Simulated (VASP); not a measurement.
A run of VASP 6.6.1 is set up as follows.

Contents of INCAR:

```
PREC = Accurate
ENCUT = 500
EDIFF = 1E-7
ISMEAR = 0
SIGMA = 0.2
LREAL = F
LASPH = T
NELM = 120
ALGO = Normal
ISIF = 3
LWAVE = F
LCHARG = F
GGA = PE
IBRION = 2
NSW = 36
EDIFFG = -0.08
GGA_COMPAT = F
NELMIN = 4
```

KPOINTS

```
regular mesh
0
Gamma
  3 3 4
```

Contents of POSCAR:

```
Ga2BAs3
1.0
    5.2693265900      0.0000000000      0.0000000000
    0.0000000000      5.2693265900      0.0000000000
    0.0000000000      0.0000000000      4.0896554900
Ga B As
2 1 3
Direct
    0.0000000000      0.0000000000      0.0000000000
    0.0000000000      0.0000000000      0.5000000000
    0.5000000000      0.5000000000      0.5000000000
    0.0000000000      0.5000000000      0.5000000000
    0.5000000000      0.0000000000      0.5000000000
    0.5000000000      0.5000000000      0.0000000000
```

Potentials or basis: VASP PAW PBE potentials, release 64 (Ga_d, B, As).

Launch:

```sh
$ cat potpaw_PBE.64/Ga_d/POTCAR potpaw_PBE.64/B/POTCAR potpaw_PBE.64/As/POTCAR > POTCAR
$ mpirun -np 1 vasp_std > vasp.out
```

Task: Predict the band gap on the k mesh.

Result: Zero (bands 22 and 23 overlap by 2.22 eV).

Task: What does it give for the relaxed cell?

Result: a = 4.963 Å, b = 4.963 Å, c = 4.681 Å, α = 90.00°, β = 90.00°, γ = 90.00°.

The path:
```csv
step,energy change (eV),largest force (eV/Å),pressure (GPa),volume (Å³)
1,0.0000,0.0000,8.34,113.55
2,-1.4029,0.0000,-5.79,128.70
3,-1.4918,0.0000,-3.99,124.74
4,-1.6671,0.0000,-0.80,116.85
5,-1.6729,0.0000,0.02,115.31
```

Caveat: the k points lie up to 0.42 Å⁻¹ apart in the final cell, too coarse for converged energies and pressures of a metal.

Time and hardware: the PBE cell relaxation behind this (6 atoms in its input) took 1.7 min (wall time) on one MPI rank of Intel Xeon 8481C. The host was shared with other jobs, which can slow a run.
